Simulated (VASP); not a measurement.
# SnO (Fm-3m) in VASP: single point with HSE06

Aim: the single point of SnO with HSE06.

Everything below comes from runs of VASP 6.6.1. Logs are shortened: lines on timing, memory, paths and dates and some standing lists are left out, and cuts for length are marked.

## Step 1: The cell of the first run

Symmetry: Fm-3m, No. 225, cubic system. Conventional cell: a = 5.070 Å, b = 5.070 Å, c = 5.070 Å, α = 90.00°, β = 90.00°, γ = 90.00°. Sn (site symmetry m-3m) has 6 O at 2.54 Å within 3.3 Å. O (site symmetry m-3m) has 6 Sn at 2.54 Å within 3.3 Å.

## Step 2: Single point, HSE06

File POSCAR:

```
SnO
1.0
    0.0000000000      2.5350526423      2.5350526423
    2.5350526423      0.0000000000      2.5350526423
    2.5350526423      2.5350526423      0.0000000000
Sn O
1 1
Direct
    0.0000000000      0.0000000000      0.0000000000
    0.5000000000      0.5000000000      0.5000000000
```

File INCAR.step1:

```
SYSTEM = SnO
ALGO     = Normal         ! electronic algorithm
EDIFF    = 1E-5           ! SCF threshold, eV
ENCUT    = 520            ! plane-wave cutoff, eV
GGA      = PE             ! functional
ISIF     = 2              ! what is computed and relaxed
ISMEAR   = -1             ! smearing method
LASPH    = .TRUE.         ! aspherical terms in the spheres
LCHARG   = .FALSE.        ! write CHGCAR
LREAL    = .FALSE.        ! projectors in reciprocal space
LWAVE    = .TRUE.         ! write WAVECAR
NBANDS   = 17             ! bands
NELM     = 60             ! most SCF steps
PREC     = Accurate       ! precision mode
SIGMA    = 0.02           ! smearing width, eV
```

File INCAR.step2:

```
SYSTEM = SnO
ALGO     = Normal         ! electronic algorithm
EDIFF    = 1E-7           ! SCF threshold, eV
ENCUT    = 520            ! plane-wave cutoff, eV
GGA      = PE             ! functional
HFSCREEN = 0.2079         ! screening, 1/A
ISIF     = 2              ! what is computed and relaxed
ISMEAR   = -1             ! smearing method
ISTART   = 1            
LASPH    = .TRUE.         ! aspherical terms in the spheres
LCHARG   = .FALSE.        ! write CHGCAR
LHFCALC  = .TRUE.         ! exact exchange
LREAL    = .FALSE.        ! projectors in reciprocal space
LWAVE    = .FALSE.        ! write WAVECAR
NBANDS   = 17             ! bands
NELM     = 60             ! most SCF steps
PREC     = Accurate       ! precision mode
PRECFOCK = Normal       
SIGMA    = 0.02           ! smearing width, eV
```

File KPOINTS:

```
k-points
0
G
  6 6 6
  0 0 0
```

Potentials or basis: VASP PAW PBE potentials, release 64 (Sn_d, O).

Command:

```bash
cat potpaw_PBE.64/Sn_d/POTCAR potpaw_PBE.64/O/POTCAR > POTCAR
cp INCAR.step1 INCAR
mpirun -np 1 vasp_std > vasp.out
cp INCAR.step2 INCAR
mpirun -np 1 vasp_std > vasp.out
```

OUTCAR:

```text
SYSTEM = SnO
   EDIFF = 1E-7
   ENCUT = 520
   GGA = PE
   HFSCREEN = 0.2079
   ISIF = 2
   ISMEAR = -1
   ISTART = 1
   LASPH = .TRUE.
   LHFCALC = .TRUE.
   LREAL = .FALSE.
   NELM = 60
   PREC = Accurate
   PRECFOCK = Normal

 ion  position               nearest neighbor table
   1  0.000  0.000  0.000-   2 2.54   2 2.54   2 2.54   2 2.54   2 2.54   2 2.54
   2  0.500  0.500  0.500-   1 2.54   1 2.54   1 2.54   1 2.54   1 2.54   1 2.54

  LATTYP: Found a face centered cubic cell.
 ALAT       =     5.0701052846

  Lattice vectors:

 A1 = (   0.0000000000,   2.5350526423,   2.5350526423)
 A2 = (   2.5350526423,   0.0000000000,   2.5350526423)
 A3 = (   2.5350526423,   2.5350526423,   0.0000000000)

Analysis of symmetry for initial positions (statically):
=====================================================================
 Subroutine PRICEL returns:
 Original cell was already a primitive cell.

 Routine SETGRP: Setting up the symmetry group for a
 face centered cubic supercell.

 Subroutine GETGRP returns: Found 48 space group operations
 (whereof 48 operations were pure point group operations)
 out of a pool of 48 trial point group operations.

The static configuration has the point symmetry O_h .

Analysis of symmetry for dynamics (positions and initial velocities):
=====================================================================
 Subroutine PRICEL returns:
 Original cell was already a primitive cell.

 Routine SETGRP: Setting up the symmetry group for a
 face centered cubic supercell.

 Subroutine GETGRP returns: Found 48 space group operations
 (whereof 48 operations were pure point group operations)
 out of a pool of 48 trial point group operations.

The dynamic configuration has the point symmetry O_h .

 Subroutine INISYM returns: Found 48 space group operations
 (whereof 48 operations are pure point group operations),
 and found     1 'primitive' translations

----------------------------------------------------------------------------------------

                                     Primitive cell

  volume of cell :      32.5830

  direct lattice vectors                    reciprocal lattice vectors
     0.000000000  2.535052642  2.535052642    -0.197234563  0.197234563  0.197234563
     2.535052642  0.000000000  2.535052642     0.197234563 -0.197234563  0.197234563
     2.535052642  2.535052642  0.000000000     0.197234563  0.197234563 -0.197234563

  length of vectors
     3.585105828  3.585105828  3.585105828     0.341620284  0.341620284  0.341620284

  position of ions in fractional coordinates (direct lattice)
     0.000000000  0.000000000  0.000000000
     0.500000000  0.500000000  0.500000000

  ion indices of the primitive-cell ions
   primitive index   ion index
                 1           1
                 2           2

----------------------------------------------------------------------------------------

 KPOINTS: k-points

Automatic generation of k-mesh.
 Grid dimensions read from file:
 generate k-points for:    6    6    6

 Generating k-lattice:

  Cartesian coordinates                     Fractional coordinates (reciprocal lattice)
    -0.032872427  0.032872427  0.032872427     0.166666667  0.000000000  0.000000000
     0.032872427 -0.032872427  0.032872427     0.000000000  0.166666667  0.000000000
     0.032872427  0.032872427 -0.032872427     0.000000000  0.000000000  0.166666667

  Length of vectors
     0.056936714  0.056936714  0.056936714

  Shift w.r.t. Gamma in fractional coordinates (k-lattice)
     0.000000000  0.000000000  0.000000000

 Subroutine IBZKPT returns following result:
 ===========================================

 Found     16 irreducible k-points:

 Following reciprocal coordinates:
            Coordinates               Weight
  0.000000  0.000000  0.000000      1.000000
  0.166667  0.000000  0.000000      8.000000
  0.333333  0.000000  0.000000      8.000000
  0.500000  0.000000  0.000000      4.000000
  0.166667  0.166667  0.000000      6.000000
  0.333333  0.166667  0.000000     24.000000
[... 8 lines left out ...]
 -0.333333  0.333333  0.166667     24.000000
 -0.333333  0.500000  0.166667     12.000000
   k-points           NKPTS =     16   k-points in BZ     NKDIM =    216   number of bands    NBANDS=     17
   number of dos      NEDOS =    301   number of ions     NIONS =      2
   total plane-waves  NPLWV =  21952
   dimension x,y,z NGX =    28 NGY =   28 NGZ =   28
   dimension x,y,z NGXF=    56 NGYF=   56 NGZF=   56
   ions per type =               1   1
   NGX,Y,Z   is equivalent  to a cutoff of  12.98, 12.98, 12.98 a.u.
   NGXF,Y,Z  is equivalent  to a cutoff of  25.97, 25.97, 25.97 a.u.
 SYSTEM =  SnO
   PREC   = accura    normal or accurate (medium, high low for compatibility)
   ISTART =      1    job   : 0-new  1-cont  2-samecut
   ICHARG =      0    charge: 1-file 2-atom 10-const
   ISPIN  =      1    spin polarized calculation?
   LNONCOLLINEAR =      F non collinear calculations
   LSORBIT =      F    spin-orbit coupling
   LASPH  =      T    aspherical Exc in radial PAW
   ENCUT  =  520.0 eV  38.22 Ry    6.18 a.u.   6.67  6.67  6.67*2*pi/ulx,y,z
   NELM   =     60;   NELMIN=  2; NELMDL=  0     # of ELM steps
   EDIFF  = 0.1E-06   stopping-criterion for ELM
   LREAL  =      F    real-space projection
   EDIFFG = 0.1E-05   stopping-criterion for IOM
   NSW    =      0    number of steps for IOM
   IBRION =     -1    ionic relax: 0-MD 1-quasi-New 2-CG
   NFREE  =      0    steps in history (QN), initial steepest desc. (CG)
   ISIF   =      2    stress and relaxation
   ISYM   =      3    0-nonsym 1-usesym 2-fastsym
   POTIM  = 0.5000    time-step for ionic-motion
   TEBEG  =    0.0;   TEEND  =   0.0 temperature during run
   PSTRESS=    0.0 pullay stress
   NELECT =      20.0000    total number of electrons
   NUPDOWN=      -1.0000    fix difference up-down
   EMIN   =  10.00;   EMAX   =-10.00  energy-range for DOS
   EFERMI =   0.00;   METHOD = LEGACY
   ISMEAR =    -1;   SIGMA  =   0.02  broadening in eV -4-tet -1-fermi 0-gaus
   EFERMI_NEDOS =   21; number of points for ismear=-14 and -15
   IALGO  =     38    algorithm
   IMIX   =      1    mixing-type and parameters
     AMIX     =   0.40;   BMIX     =  1.00
     AMIX_MAG =   1.60;   BMIX_MAG =  1.00
  volume/ion in A,a.u.               =      16.29       109.94
  Fermi-wavevector in a.u.,A,eV,Ry     =   1.391301  2.629178 26.337059  1.935719
  Thomas-Fermi vector in A             =   2.515153
   LORBIT       =      0    0 simple, 1 ext, 2 COOP (PROOUT), +10 PAW based schemes
   GGA     = PE    functional components
   LHFCALC =     T    Hartree Fock is set to
   PRECFOCK=normal    Normal, Fast or Accurate (Low or Medium for compatibility)
   ENCUT4O =  -1.0   cutoff for four orbital integrals eV
   NKREDX  =     1    reduce k-point grid by
   NKREDY  =     1    reduce k-point grid by
   NKREDZ  =     1    reduce k-point grid by
   AEXX    =    0.2500 exact exchange contribution
   HFSCREEN=    0.2079 screening length (either q_TF or 0.3 A-1)
   HFSCREENC=   0.2079 screening length for correlation (either q_TF or 0.3 A-1)
   ENCUTFOCK=  -1.0 apply spherical cutoff to Coloumb kernel
   IVDW    =     0    specifies the selected vdW correction
   LEPSILON=     F    determine dielectric tensor
   LRPA    =     F    only Hartree local field effects (RPA)
 non-spin polarized calculation
  energy-cutoff  :      520.00
  volume of cell :       32.58
 maximum number of plane-waves:       899
 NGX is ok and might be reduce to    28

 number of electron      19.9999992 magnetization

 Free energy of the ion-electron system (eV)
  ---------------------------------------------------
  ext. energy  EPLUGINS =         0.00000000
  ---------------------------------------------------
  free energy    TOTEN  =       -12.77720798 eV

  energy without entropy =      -12.77720798  energy(sigma->0) =      -12.77720798

 E-fermi :   7.7571     XC(G=0):  -8.9401

 val. band max:        7.2961850663   @ k =  -0.3333   0.1667   0.0000
 cond. band min:       8.5194615756   @ k =   0.5000   0.0000   0.0000
 fundamental gap:      1.2232765094
 Fermi energy:         7.7570857093

 k-point     1 :       0.0000    0.0000    0.0000
  band No.  band energies     occupation
      1     -16.1066      2.00000
      2     -16.1066      2.00000
      3     -16.1066      2.00000
      4     -16.0509      2.00000
      5     -16.0509      2.00000
      6     -13.3883      2.00000
[... 9 lines left out ...]
     16      18.5322      0.00000
     17      18.7754      0.00000

 k-point     2 :       0.1667    0.0000    0.0000
  band No.  band energies     occupation
      1     -16.1058      2.00000
      2     -16.0973      2.00000
      3     -16.0973      2.00000
      4     -16.0536      2.00000
      5     -16.0536      2.00000
      6     -13.2362      2.00000
[... 9 lines left out ...]
     16      19.5676      0.00000
     17      22.6609      0.00000

 k-point     3 :       0.3333    0.0000    0.0000
  band No.  band energies     occupation
      1     -16.1052      2.00000
      2     -16.1031      2.00000
      3     -16.1031      2.00000
      4     -16.0340      2.00000
      5     -16.0340      2.00000
      6     -12.9096      2.00000
[... 9 lines left out ...]
     16      21.3953      0.00000
     17      24.0560      0.00000

 k-point     4 :       0.5000    0.0000    0.0000
  band No.  band energies     occupation
      1     -16.1120      2.00000
      2     -16.1120      2.00000
      3     -16.1054      2.00000
      4     -16.0182      2.00000
      5     -16.0182      2.00000
      6     -12.7338      2.00000
[... 9 lines left out ...]
     16      22.8544      0.00000
     17      23.1162      0.00000
[... 183 lines left out ...]
      1     -16.2009      2.00000
      2     -16.1112      2.00000
      3     -16.0708      2.00000
      4     -16.0348      2.00000
      5     -16.0299      2.00000
      6     -12.5430      2.00000
[... 9 lines left out ...]
     16      24.5399      0.00000
     17      24.7478      0.00000

 k-point    15 :      -0.3333    0.3333    0.1667
  band No.  band energies     occupation
      1     -16.2246      2.00000
      2     -16.0901      2.00000
      3     -16.0732      2.00000
      4     -16.0541      2.00000
      5     -16.0179      2.00000
      6     -12.3851      2.00000
[... 9 lines left out ...]
     16      25.2892      0.00000
     17      25.7413      0.00000

 k-point    16 :      -0.3333    0.5000    0.1667
  band No.  band energies     occupation
      1     -16.2887      2.00000
      2     -16.1181      2.00000
      3     -16.0458      2.00000
      4     -16.0358      2.00000
      5     -16.0077      2.00000
      6     -12.2511      2.00000
[... 9 lines left out ...]
     16      24.0660      0.00000
     17      26.8647      0.00000

------------------------ aborting loop because EDIFF is reached ----------------------------------------

  FORCE on cell =-STRESS in cart. coord.  units (eV):
  Direction    XX          YY          ZZ          XY          YZ          ZX
  --------------------------------------------------------------------------------------
  -------------------------------------------------------------------------------------
  Total        0.0149107      0.0149107      0.0149107     -0.0000000     -0.0000000     -0.0000000
  in kB        0.7331938      0.7331938      0.7331938     -0.0000000     -0.0000000     -0.0000000
  external PRESSURE =       0.7331938 kB  Pullay stress =       0.0000000 kB

 VOLUME and BASIS-vectors are now :
 -----------------------------------------------------------------------------
  energy-cutoff  :      520.00
  volume of cell :       32.58
      direct lattice vectors                 reciprocal lattice vectors
     0.000000000  2.535052642  2.535052642    -0.197234563  0.197234563  0.197234563
     2.535052642  0.000000000  2.535052642     0.197234563 -0.197234563  0.197234563
     2.535052642  2.535052642  0.000000000     0.197234563  0.197234563 -0.197234563

 POSITION                                       TOTAL-FORCE (eV/Angst)
 -----------------------------------------------------------------------------------
      0.00000      0.00000      0.00000         0.000000     -0.000000      0.000000
      2.53505      2.53505      2.53505        -0.000000      0.000000     -0.000000
 -----------------------------------------------------------------------------------
    total drift:                                0.000000      0.000000      0.000000

  FREE ENERGIE OF THE ION-ELECTRON SYSTEM (eV)
  ---------------------------------------------------
  free  energy   TOTEN  =       -12.7772079803 eV

  energy  without entropy=      -12.7772079803  energy(sigma->0) =      -12.77720798
```

It took 1.7 h on 1 thread of Intel Xeon 8259CL, shared host; peak memory 0.28 GiB.

What came out:

- Free energy: -12.7772 eV
- Pressure: 0.1 GPa
- Band gap on the k mesh: 1.22 eV (least direct gap 1.43 eV)

Caveat: the structure was generated, so it needn't be the stable form of SnO; the PAW data sets were made with another functional, which shifts forces and pressure a little; spin-orbit coupling is left out, which moves the levels of the heavy elements.
